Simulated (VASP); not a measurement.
Crystal: BaTiO3.

```
Ba Ti O
1.0
     2.82737    1.63238    2.31839
    -2.82737    1.63238    2.31839
     0.00000   -3.26476    2.31839
Ba Ti O
1 1 3
Direct
  0.00000 0.00000 0.00000
  0.48450 0.48450 0.48450
  0.50860 0.50860 0.01750
  0.01750 0.50860 0.50860
  0.50860 0.01750 0.50860
```

Base run:

```yaml
Program: VASP 6.6.1
Functional: PBEsol
Potentials_or_basis: VASP PAW PBE potentials, release 64 (Ba_sv, Ti_sv, O_h)
Cutoff: 1340 eV
k_mesh: 4 × 4 × 4, shifted
Occupations: gaussian, width 0.01 eV
Spin: no spin polarisation
```

Its results: band gap on the k mesh 2.75 eV (least direct gap 3.04 eV); pressure 0.4 GPa; largest force 0.170 eV/Å.

Q: The run is repeated on the same cell with these changes: functional from PBEsol to RPBE. What comes out?

A: Band gap on the k mesh 2.81 eV (least direct gap 3.10 eV); pressure 10.9 GPa; largest force 0.230 eV/Å.

RPBE binds less tightly than PBEsol, so the same cell stands under more pressure.

Caveats: the PAW data sets were made with another functional, which shifts forces and pressure a little; spin-orbit coupling is left out, which moves the levels of the heavy elements; a shifted mesh leaves out Γ, where band edges can lie; the cell stands under pressure (at least some runs).

A k mesh can miss the band edges.

Wall time of the runs with 5 atoms in the input: PBEsol single point, 67 s on one MPI rank of AMD EPYC 7R13 (Zen 3); RPBE single point, 92 s on one MPI rank of Intel Xeon Platinum 8259CL (Skylake/Cascade Lake). Launch command: `mpirun -np 1 vasp_std > vasp.out`. Each time covers all that its run computed. The hosts were shared with other jobs, which can slow a run.
